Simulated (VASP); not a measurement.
Input of a VASP 6.6.1 run:

INCAR

```
SYSTEM = Si8O15
ALGO     = Normal         ! electronic algorithm
EDIFF    = 1E-6           ! SCF threshold, eV
ENCUT    = 520            ! plane-wave cutoff, eV
GGA      = PE             ! functional
GGA_COMPAT= .False.      
ISIF     = 2              ! what is computed and relaxed
ISMEAR   = -1             ! smearing method
LASPH    = .True.         ! aspherical terms in the spheres
LCHARG   = .True.         ! write CHGCAR
LELF     = .True.         ! ELF
LREAL    = .False.        ! projectors in reciprocal space
LVHAR    = .True.       
LWAVE    = .False.        ! write WAVECAR
NBANDS   = 78             ! bands
NELM     = 120            ! most SCF steps
PREC     = Accurate       ! precision mode
SIGMA    = 0.01           ! smearing width, eV
```

KPOINTS

```
k-points
0
Gamma
  1 1 1
  0 0 0
```

POSCAR

```
Si8O15
1.0
    0.0000000000      5.0813926900      7.0944098900
    5.0813926900      0.0000000000      7.0944098900
    5.0813926900      5.0813926900      0.0000000000
Si O
8 15
Direct
    0.2497865291      0.2372913327      0.5211426706
    0.7341843269      0.7528691650      1.0300518869
    0.1278300737      0.6122691144      0.1437131988
    0.6316068497      0.1024818315      0.6355432000
    0.2942101359      0.9334463056      0.3415496247
    0.8311293854      0.4122149007      0.8549009065
   -0.0007054505      0.0205479748      0.2344299573
    0.4537995510      0.5310388088      0.7073177568
    0.0520600233      0.3642057473      0.6995372715
    0.5152608273      0.8883142627      0.1873312017
    0.4869165368      0.3306406793      0.6902546375
    1.0442395261      0.8158676858      0.2095484389
    0.4762239556      0.0802378307      0.5920461686
    0.9355466452      0.6227168568      1.1342235225
    0.3515272148      0.7148508374      0.5040701116
    0.6695103302      0.4722018242      0.7314148559
   -0.1083224884      0.2040609657      0.0382968042
    0.2077673974      0.1033121757      0.4699438542
    0.7234828777      0.6024977389      0.9645630033
    0.2827447576      0.6022559820      0.9192292626
    0.8177375308      0.0894653374      0.4424797739
    0.2580821323      0.4067659767      0.3136989083
    0.7496799878      0.9183217465      0.8232929131
```

Potentials or basis: VASP PAW PBE potentials, release 64 (Si, O).

The run is started by

```sh
$ cat potpaw_PBE.64/Si/POTCAR potpaw_PBE.64/O/POTCAR > POTCAR
$ mpirun -np 1 vasp_gam > vasp.out
```

Problem. Estimate the largest force.

Solution. 1.536 eV/Å.

Problem. Estimate the band gap on the k mesh.

Solution. 5.55 eV.

Forces on the atoms (eV/Å):
```
Si  -0.105 -0.163  0.000
Si   0.025 -0.145  0.028
Si  -0.027 -0.096  0.000
Si   0.106 -0.064  0.132
Si  -0.010 -0.387 -0.111
Si  -0.051  0.081 -0.048
Si   0.020  0.171  0.111
Si   0.099 -0.036  0.040
O   -0.026 -0.146 -0.043
O   -0.087 -0.209 -0.137
O    0.104  0.117  0.160
O    0.084  0.164  0.036
O    0.235 -0.104  0.073
O    0.077 -0.092  0.037
O   -0.017  1.475 -0.427
O    0.011 -0.091  0.003
O   -0.155 -0.034  0.178
O   -0.069 -0.070 -0.049
O   -0.100  0.036 -0.013
O   -0.011 -0.141  0.107
O    0.026 -0.101  0.042
O   -0.107 -0.068 -0.042
O   -0.020 -0.096 -0.078
```

Caveat: the k points lie up to 0.98 Å⁻¹ apart.

Timing: the PBE single point behind this (23 atoms in its input) needed 91 s (wall time) on one MPI rank of Intel Xeon Platinum 8488C (Sapphire Rapids). The host was shared with other jobs, which can slow a run.
